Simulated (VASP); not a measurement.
# ZnS (P6_3mc) in VASP: notebook

Runs on ZnS. Level: PBE. Tasks: single point.

All numbers are computed with VASP 6.6.1; they aren't measurements. Logs are shortened: lines on timing, memory, paths and dates and some standing lists are left out, and cuts for length are marked.

### Step 1. The cell of the first run

Symmetry: P6_3mc, No. 186, hexagonal system. The conventional cell has a = 3.806 Å, b = 3.806 Å, c = 6.342 Å, α = 90.00°, β = 90.00°, γ = 120.00°. Zn (site symmetry 3m) has 4 S at 2.34 to 2.38 Å within 3.1 Å. S (site symmetry 3m) has 4 Zn at 2.34 to 2.38 Å within 3.1 Å.

### Step 2. Single point, PBE (biaxial strain in the a-b plane: -1.0 %)

The input, INCAR:

```
ALGO = Normal
EDIFF = 1E-7
ENCUT = 520
GGA = PE
ISIF = 2
ISMEAR = 0
LASPH = T
LCHARG = T
LELF = T
LREAL = F
LVHAR = T
LWAVE = F
NBANDS = 26
NELM = 100
PREC = Accurate
SIGMA = 0.02
```

The input, KPOINTS:

```
k-points
0
Gamma
  12 12 4
```

The input, POSCAR:

```
ZnS
1.0
    3.8056262661      0.0000000000      0.0000000000
   -1.9028131331      3.2957690238      0.0000000000
    0.0000000000      0.0000000000      6.3424709197
Zn S
2 2
Direct
    0.3333333333      0.6666666667      0.0002666736
    0.6666666667      0.3333333333      0.5002666736
    0.3333333333      0.6666666667      0.3747333264
    0.6666666667      0.3333333333      0.8747333264
```

Potentials or basis: VASP PAW PBE potentials, release 64 (Zn, S).

Command:

```bash
$ cat potpaw_PBE.64/Zn/POTCAR potpaw_PBE.64/S/POTCAR > POTCAR
$ mpirun -np 1 vasp_std > vasp.out
```

OUTCAR:

```text
EDIFF = 1E-7
   ENCUT = 520
   GGA = PE
   ISIF = 2
   ISMEAR = 0
   LASPH = T
   LREAL = F
   NELM = 100
   PREC = Accurate

 ion  position               nearest neighbor table
   1  0.333  0.667  0.000-   4 2.34   4 2.34   4 2.34   3 2.38
   2  0.667  0.333  0.500-   3 2.34   3 2.34   3 2.34   4 2.38
   3  0.333  0.667  0.375-   2 2.34   2 2.34   2 2.34   1 2.38
   4  0.667  0.333  0.875-   1 2.34   1 2.34   1 2.34   2 2.38

  LATTYP: Found a hexagonal cell.
 ALAT       =     3.8056262661
 C/A-ratio  =     1.6666037273

  Lattice vectors:

 A1 = (   3.8056262661,   0.0000000000,   0.0000000000)
 A2 = (  -1.9028131331,   3.2957690238,   0.0000000000)
 A3 = (   0.0000000000,   0.0000000000,   6.3424709197)

Analysis of symmetry for initial positions (statically):
=====================================================================
 Subroutine PRICEL returns:
 Original cell was already a primitive cell.

 Routine SETGRP: Setting up the symmetry group for a
 hexagonal supercell.

 Subroutine GETGRP returns: Found 12 space group operations
 (whereof  6 operations were pure point group operations)
 out of a pool of 24 trial point group operations.

The static configuration has the point symmetry C_3v.
 The point group associated with its full space group is C_6v.

Analysis of symmetry for dynamics (positions and initial velocities):
=====================================================================
 Subroutine PRICEL returns:
 Original cell was already a primitive cell.

 Routine SETGRP: Setting up the symmetry group for a
 hexagonal supercell.

 Subroutine GETGRP returns: Found 12 space group operations
 (whereof  6 operations were pure point group operations)
 out of a pool of 24 trial point group operations.

The dynamic configuration has the point symmetry C_3v.
 The point group associated with its full space group is C_6v.

 Subroutine INISYM returns: Found 12 space group operations
 (whereof  6 operations are pure point group operations),
 and found     1 'primitive' translations

----------------------------------------------------------------------------------------

                                     Primitive cell

  volume of cell :      79.5502

  direct lattice vectors                    reciprocal lattice vectors
     3.805626266  0.000000000  0.000000000     0.262768840  0.151709661  0.000000000
    -1.902813133  3.295769024  0.000000000     0.000000000  0.303419321  0.000000000
     0.000000000  0.000000000  6.342470920     0.000000000  0.000000000  0.157667258

  length of vectors
     3.805626266  3.805626266  6.342470920     0.303419321  0.303419321  0.157667258

  position of ions in fractional coordinates (direct lattice)
     0.333333333  0.666666667  0.000266674
     0.666666667  0.333333333  0.500266674
     0.333333333  0.666666667  0.374733326
     0.666666667  0.333333333  0.874733326

  ion indices of the primitive-cell ions
   primitive index   ion index
                 1           1
                 2           2
                 3           3
                 4           4

----------------------------------------------------------------------------------------

 KPOINTS: k-points

Automatic generation of k-mesh.
 Grid dimensions read from file:
 generate k-points for:   12   12    4

 Generating k-lattice:

  Cartesian coordinates                     Fractional coordinates (reciprocal lattice)
     0.021897403  0.012642472  0.000000000     0.083333333  0.000000000  0.000000000
     0.000000000  0.025284943  0.000000000     0.000000000  0.083333333  0.000000000
     0.000000000  0.000000000  0.039416815     0.000000000  0.000000000  0.250000000

  Length of vectors
     0.025284943  0.025284943  0.039416815

  Shift w.r.t. Gamma in fractional coordinates (k-lattice)
     0.000000000  0.000000000  0.000000000

 Subroutine IBZKPT returns following result:
 ===========================================

 Found     57 irreducible k-points:

 Following reciprocal coordinates:
            Coordinates               Weight
  0.000000  0.000000  0.000000      1.000000
  0.083333 -0.000000  0.000000      6.000000
  0.166667 -0.000000  0.000000      6.000000
  0.250000  0.000000  0.000000      6.000000
  0.333333  0.000000  0.000000      6.000000
  0.416667  0.000000  0.000000      6.000000
[... 16 lines left out ...]
  0.250000  0.000000  0.250000     12.000000
  0.333333  0.000000  0.250000     12.000000
 [... further k-points ...]
   k-points           NKPTS =     57   k-points in BZ     NKDIM =     57   number of bands    NBANDS=     26
   number of dos      NEDOS =    301   number of ions     NIONS =      4
   total plane-waves  NPLWV =  37632
   dimension x,y,z NGX =    28 NGY =   28 NGZ =   48
   dimension x,y,z NGXF=    56 NGYF=   56 NGZF=   96
   ions per type =               2   2
   NGX,Y,Z   is equivalent  to a cutoff of  12.23, 12.23, 12.58 a.u.
   NGXF,Y,Z  is equivalent  to a cutoff of  24.46, 24.46, 25.16 a.u.
 SYSTEM =  unknown system
   PREC   = accura    normal or accurate (medium, high low for compatibility)
   ISTART =      0    job   : 0-new  1-cont  2-samecut
   ICHARG =      2    charge: 1-file 2-atom 10-const
   ISPIN  =      1    spin polarized calculation?
   LNONCOLLINEAR =      F non collinear calculations
   LSORBIT =      F    spin-orbit coupling
   LASPH  =      T    aspherical Exc in radial PAW
   ENCUT  =  520.0 eV  38.22 Ry    6.18 a.u.   7.08  7.08 11.79*2*pi/ulx,y,z
   NELM   =    100;   NELMIN=  2; NELMDL= -5     # of ELM steps
   EDIFF  = 0.1E-06   stopping-criterion for ELM
   LREAL  =      F    real-space projection
   EDIFFG = 0.1E-05   stopping-criterion for IOM
   NSW    =      0    number of steps for IOM
   IBRION =     -1    ionic relax: 0-MD 1-quasi-New 2-CG
   NFREE  =      0    steps in history (QN), initial steepest desc. (CG)
   ISIF   =      2    stress and relaxation
   ISYM   =      2    0-nonsym 1-usesym 2-fastsym
   POTIM  = 0.5000    time-step for ionic-motion
   TEBEG  =    0.0;   TEEND  =   0.0 temperature during run
   PSTRESS=    0.0 pullay stress
   NELECT =      36.0000    total number of electrons
   NUPDOWN=      -1.0000    fix difference up-down
   EMIN   =  10.00;   EMAX   =-10.00  energy-range for DOS
   EFERMI =   0.00;   METHOD = LEGACY
   ISMEAR =     0;   SIGMA  =   0.02  broadening in eV -4-tet -1-fermi 0-gaus
   EFERMI_NEDOS =   21; number of points for ismear=-14 and -15
   IALGO  =     38    algorithm
   IMIX   =      4    mixing-type and parameters
     AMIX     =   0.40;   BMIX     =  1.00
     AMIX_MAG =   1.60;   BMIX_MAG =  1.00
  volume/ion in A,a.u.               =      19.89       134.21
  Fermi-wavevector in a.u.,A,eV,Ry     =   1.256884  2.375166 21.493905  1.579757
  Thomas-Fermi vector in A             =   2.390570
   LORBIT       =      0    0 simple, 1 ext, 2 COOP (PROOUT), +10 PAW based schemes
   GGA     = PE    functional components
   LHFCALC =     F    Hartree Fock is set to
   AEXX    =    0.0000 exact exchange contribution
   IVDW    =     0    specifies the selected vdW correction
   LEPSILON=     F    determine dielectric tensor
   LRPA    =     F    only Hartree local field effects (RPA)
 non-spin polarized calculation
 Gauss-broadening in eV      SIGMA  =   0.02
  energy-cutoff  :      520.00
  volume of cell :       79.55
 maximum number of plane-waves:      2156
   NGX = 15   NGY = 15   NGZ = 23

 number of electron      36.0000004 magnetization

 Free energy of the ion-electron system (eV)
  ---------------------------------------------------
  ext. energy  EPLUGINS =         0.00000000
  ---------------------------------------------------
  free energy    TOTEN  =       -13.68293660 eV

  energy without entropy =      -13.68293660  energy(sigma->0) =      -13.68293660

 E-fermi :   2.1587     XC(G=0):  -9.5868

 val. band max:        2.0691267246   @ k =   0.0000   0.0000   0.0000
 cond. band min:       4.1803622496   @ k =   0.0000   0.0000   0.0000
 fundamental gap:      2.1112355251
 Fermi energy:         2.1586505713

 k-point     1 :       0.0000    0.0000    0.0000
  band No.  band energies     occupation
      1     -11.0596      2.00000
      2     -10.1805      2.00000
      3      -4.2572      2.00000
      4      -4.2568      2.00000
      5      -4.2568      2.00000
      6      -4.1807      2.00000
[... 18 lines left out ...]
     25       9.7578      0.00000
     26      11.1391      0.00000

 k-point     2 :       0.0833   -0.0000    0.0000
  band No.  band energies     occupation
      1     -11.0124      2.00000
      2     -10.1525      2.00000
      3      -4.2615      2.00000
      4      -4.2471      2.00000
      5      -4.2460      2.00000
      6      -4.1760      2.00000
[... 18 lines left out ...]
     25       9.9712      0.00000
     26      10.8781      0.00000

 k-point     3 :       0.1667   -0.0000    0.0000
  band No.  band energies     occupation
      1     -10.8772      2.00000
      2     -10.0765      2.00000
      3      -4.2675      2.00000
      4      -4.2229      2.00000
      5      -4.2219      2.00000
      6      -4.1552      2.00000
[... 18 lines left out ...]
     25      10.2994      0.00000
     26      10.5614      0.00000

 k-point     4 :       0.2500    0.0000    0.0000
  band No.  band energies     occupation
      1     -10.6744      2.00000
      2      -9.9758      2.00000
      3      -4.2666      2.00000
      4      -4.1991      2.00000
      5      -4.1916      2.00000
      6      -4.1041      2.00000
[... 18 lines left out ...]
     25      10.5780      0.00000
     26      10.7787      0.00000

 k-point     5 :       0.3333    0.0000    0.0000
  band No.  band energies     occupation
      1     -10.4409      2.00000
      2      -9.8859      2.00000
      3      -4.2527      2.00000
      4      -4.1683      2.00000
      5      -4.1673      2.00000
      6      -4.0225      2.00000
[... 18 lines left out ...]
     25      10.6072      0.00000
     26      11.7667      0.00000

 k-point     6 :       0.4167    0.0000    0.0000
  band No.  band energies     occupation
      1     -10.2343      2.00000
      2      -9.8414      2.00000
      3      -4.2396      2.00000
      4      -4.1538      2.00000
      5      -4.1044      2.00000
      6      -3.9821      2.00000
[... 427 lines left out ...]
 k-point    21 :       0.0833   -0.0000    0.2500
  band No.  band energies     occupation
      1     -10.9024      2.00000
      2     -10.2975      2.00000
      3      -4.2673      2.00000
      4      -4.2384      2.00000
      5      -4.2358      2.00000
      6      -4.1926      2.00000
[... 18 lines left out ...]
     25       9.6417      0.00000
     26      10.3660      0.00000

 k-point    22 :       0.1667   -0.0000    0.2500
  band No.  band energies     occupation
      1     -10.7731      2.00000
      2     -10.2091      2.00000
      3      -4.2750      2.00000
      4      -4.2180      2.00000
      5      -4.2110      2.00000
      6      -4.1719      2.00000
[... 18 lines left out ...]
     25      10.2080      0.00000
     26      10.3371      0.00000

 k-point    23 :       0.2500    0.0000    0.2500
  band No.  band energies     occupation
      1     -10.5809      2.00000
      2     -10.0877      2.00000
      3      -4.2752      2.00000
      4      -4.2074      2.00000
      5      -4.1767      2.00000
      6      -4.1161      2.00000
[... 18 lines left out ...]
     25      10.4525      0.00000
     26      11.0035      0.00000

 k-point    24 :       0.3333    0.0000    0.2500
  band No.  band energies     occupation
      1     -10.3631      2.00000
      2      -9.9703      2.00000
      3      -4.2641      2.00000
      4      -4.1899      2.00000
      5      -4.1473      2.00000
      6      -4.0441      2.00000
[... 18 lines left out ...]
     25      10.8015      0.00000
     26      11.8433      0.00000

 [... further k-points ...]

------------------------ aborting loop because EDIFF is reached ----------------------------------------

  FORCE on cell =-STRESS in cart. coord.  units (eV):
  Direction    XX          YY          ZZ          XY          YZ          ZX
  --------------------------------------------------------------------------------------
  -------------------------------------------------------------------------------------
  Total        0.9755135      0.9755135     -0.0950523     -0.0000000      0.0000000      0.0000000
  in kB       19.6472812     19.6472812     -1.9143962     -0.0000000      0.0000000      0.0000000
  external PRESSURE =      12.4600554 kB  Pullay stress =       0.0000000 kB

 VOLUME and BASIS-vectors are now :
 -----------------------------------------------------------------------------
  energy-cutoff  :      520.00
  volume of cell :       79.55
      direct lattice vectors                 reciprocal lattice vectors
     3.805626266  0.000000000  0.000000000     0.262768840  0.151709661  0.000000000
    -1.902813133  3.295769024  0.000000000     0.000000000  0.303419321  0.000000000
     0.000000000  0.000000000  6.342470920     0.000000000  0.000000000  0.157667258

 POSITION                                       TOTAL-FORCE (eV/Angst)
 -----------------------------------------------------------------------------------
     -0.00000      2.19718      0.00169         0.000000     -0.000000      0.096385
      1.90281      1.09859      3.17293        -0.000000      0.000000      0.096385
     -0.00000      2.19718      2.37674        -0.000000     -0.000000     -0.096385
      1.90281      1.09859      5.54797        -0.000000     -0.000000     -0.096385
 -----------------------------------------------------------------------------------
    total drift:                               -0.000000     -0.000001     -0.001115

  FREE ENERGIE OF THE ION-ELECTRON SYSTEM (eV)
  ---------------------------------------------------
  free  energy   TOTEN  =       -13.6829366030 eV

  energy  without entropy=      -13.6829366030  energy(sigma->0) =      -13.68293660
```

Run time: 46 s. Hardware: 1 thread of AMD EPYC 9R45 (Zen 5), shared host; peak memory 0.21 GiB.

Results:

```
Free energy            : -13.6829 eV
Pressure               : 1.2 GPa
Largest force          : 0.096 eV/Å
Band gap on the k mesh : 2.11 eV
```

Forces on the atoms (eV/Å):
```
Zn   0.000  0.000  0.096
Zn   0.000  0.000  0.096
S    0.000  0.000 -0.096
S    0.000  0.000 -0.096
```

Caveat: the cell differs from its parent crystal (biaxial strain in the a-b plane: -1.0 %).

### Step 3. Single point, PBE (biaxial strain in the a-b plane: +1.0 %, then relaxed in part)

The input, INCAR:

```
SYSTEM = ZnS
PREC     = Accurate       ! precision mode
ENCUT    = 520            ! plane-wave cutoff, eV
EDIFF    = 1E-6           ! SCF threshold, eV
ISMEAR   = 0              ! smearing method
SIGMA    = 0.02           ! smearing width, eV
LREAL    = .False.        ! projectors in reciprocal space
LASPH    = .True.         ! aspherical terms in the spheres
NELM     = 60             ! most SCF steps
ALGO     = Normal         ! electronic algorithm
ISIF     = 2              ! what is computed and relaxed
LWAVE    = .False.        ! write WAVECAR
LCHARG   = .True.         ! write CHGCAR
GGA      = PE             ! functional
LELF     = .True.         ! ELF
LVHAR    = .True.       
NBANDS   = 26             ! bands
```

The input, KPOINTS:

```
Automatic mesh
0
Gamma
  12 12 4
  0 0 0
```

The input, POSCAR:

```
ZnS
1.0
    3.8825076048      0.0000000000      0.0000000000
   -1.9412538024      3.3623502162      0.0000000000
    0.0000000000      0.0000000000      6.2711194737
Zn S
2 2
Direct
    0.3333333333      0.6666666667     -0.0010079495
    0.6666666667      0.3333333333      0.4989920505
    0.3333333333      0.6666666667      0.3760079495
    0.6666666667      0.3333333333      0.8760079495
```

Potentials or basis: VASP PAW PBE potentials, release 64 (Zn, S).

Command:

```bash
$ cat potpaw_PBE.64/Zn/POTCAR potpaw_PBE.64/S/POTCAR > POTCAR
$ mpirun -np 1 vasp_std > vasp.out
```

OUTCAR:

```text
SYSTEM = ZnS
   PREC = Accurate
   ENCUT = 520
   EDIFF = 1E-6
   ISMEAR = 0
   LREAL = .False.
   LASPH = .True.
   NELM = 60
   ISIF = 2
   GGA = PE

 ion  position               nearest neighbor table
   1  0.333  0.667  0.999-   3 2.36   4 2.37   4 2.37   4 2.37
   2  0.667  0.333  0.499-   4 2.36   3 2.37   3 2.37   3 2.37
   3  0.333  0.667  0.376-   1 2.36   2 2.37   2 2.37   2 2.37
   4  0.667  0.333  0.876-   2 2.36   1 2.37   1 2.37   1 2.37

  LATTYP: Found a hexagonal cell.
 ALAT       =     3.8825076048
 C/A-ratio  =     1.6152240026
[... 896 lines left out ...]
  Direction    XX          YY          ZZ          XY          YZ          ZX
  --------------------------------------------------------------------------------------
  -------------------------------------------------------------------------------------
  Total       -0.6311344     -0.6311344      0.0813495      0.0000000      0.0000000      0.0000000
  in kB      -12.3518516    -12.3518516      1.5920806      0.0000000      0.0000000      0.0000000
  external PRESSURE =      -7.7038742 kB  Pullay stress =       0.0000000 kB

 VOLUME and BASIS-vectors are now :
 -----------------------------------------------------------------------------
  energy-cutoff  :      520.00
  volume of cell :       81.87
      direct lattice vectors                 reciprocal lattice vectors
     3.882507605  0.000000000  0.000000000     0.257565497  0.148705509  0.000000000
    -1.941253802  3.362350216  0.000000000     0.000000000  0.297411018  0.000000000
     0.000000000  0.000000000  6.271119474     0.000000000  0.000000000  0.159461162

 POSITION                                       TOTAL-FORCE (eV/Angst)
 -----------------------------------------------------------------------------------
     -0.00000      2.24157      6.26480        -0.000000      0.000000     -0.003358
      1.94125      1.12078      3.12924         0.000000     -0.000000     -0.003358
     -0.00000      2.24157      2.35799        -0.000000      0.000000      0.003358
      1.94125      1.12078      5.49355         0.000000     -0.000000      0.003358
 -----------------------------------------------------------------------------------
    total drift:                               -0.000000     -0.000001     -0.000741

  FREE ENERGIE OF THE ION-ELECTRON SYSTEM (eV)
  ---------------------------------------------------
  free  energy   TOTEN  =       -13.6881899357 eV

  energy  without entropy=      -13.6881899357  energy(sigma->0) =      -13.68818994
```

stdout:

```text
POSCAR found type information on POSCAR ZnS
 POSCAR found :  2 types and       4 ions
 scaLAPACK will be used
 LDA part: xc-table for (Slater+PW92), standard interpolation
 POSCAR, INCAR and KPOINTS ok, starting setup
 FFT: planning ... GRIDC
 FFT: planning ... GRID_SOFT
 FFT: planning ... GRID
 WAVECAR not read
 entering main loop
```

Run time: 48 s. Hardware: 1 thread of AMD EPYC 9R45 (Zen 5), shared host; peak memory 0.22 GiB.

What came out:

```
Free energy            : -13.6882 eV
Pressure               : -0.8 GPa
Largest force          : 0.003 eV/Å
Band gap on the k mesh : 2.05 eV
```

Forces in eV/Å, atoms in the order of the input:
```
Zn   0.000  0.000 -0.003
Zn   0.000  0.000 -0.003
S    0.000  0.000  0.003
S    0.000  0.000  0.003
```

Caveat: the cell differs from its parent crystal (biaxial strain in the a-b plane: +1.0 %, then relaxed in part). A k mesh can miss the band edges.

(Continued in part 2 of 2.)
